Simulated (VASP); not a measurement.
A run of VASP 6.6.1 is set up as follows.

File INCAR:

```
SYSTEM = Zn2Pb3
ALGO = Normal
EDIFF = 1E-6
ENCUT = 500
GGA = PE
GGA_COMPAT = .False.
ISIF = 2
ISMEAR = 0
LASPH = .True.
LCHARG = .False.
LREAL = .False.
LWAVE = .False.
NBANDS = 41
NELM = 120
PREC = Accurate
SIGMA = 0.2
```

File KPOINTS:

```
k-points
0
Gamma
  3 3 3
  0 0 0
```

POSCAR

```
Zn2Pb3
1.0
    5.4214366159      0.0000000000      0.0000000000
    0.0000000000      5.4214366159      0.0000000000
    0.0000000000      0.0000000000      5.4214366159
Zn Pb
2 3
Direct
    0.5000000000      0.5000000000      0.5000000000
    0.0000000000      0.0000000000      0.0000000000
    0.0000000000      0.5000000000      0.5000000000
    0.5000000000      0.0000000000      0.5000000000
    0.5000000000      0.5000000000      0.0000000000
```

Potentials or basis: VASP PAW PBE potentials, release 64 (Zn, Pb_d).

Launch:

```sh
$ cat potpaw_PBE.64/Zn/POTCAR potpaw_PBE.64/Pb_d/POTCAR > POTCAR
$ mpirun -np 1 vasp_std > vasp.out
```

(1) What does it give for the band gap on the k mesh?

(2) Estimate the pressure.

Answers

(1) zero (bands 33 and 34 overlap by 0.32 eV).

(2) 0.3 GPa.

Caveat: the k points lie up to 0.39 Å⁻¹ apart; spin-orbit coupling is left out, which moves the levels of the heavy elements.

The PBE single point behind this (5 atoms in its input) needed 35 s on one MPI rank of Intel Xeon 8481C. The host was shared with other jobs.
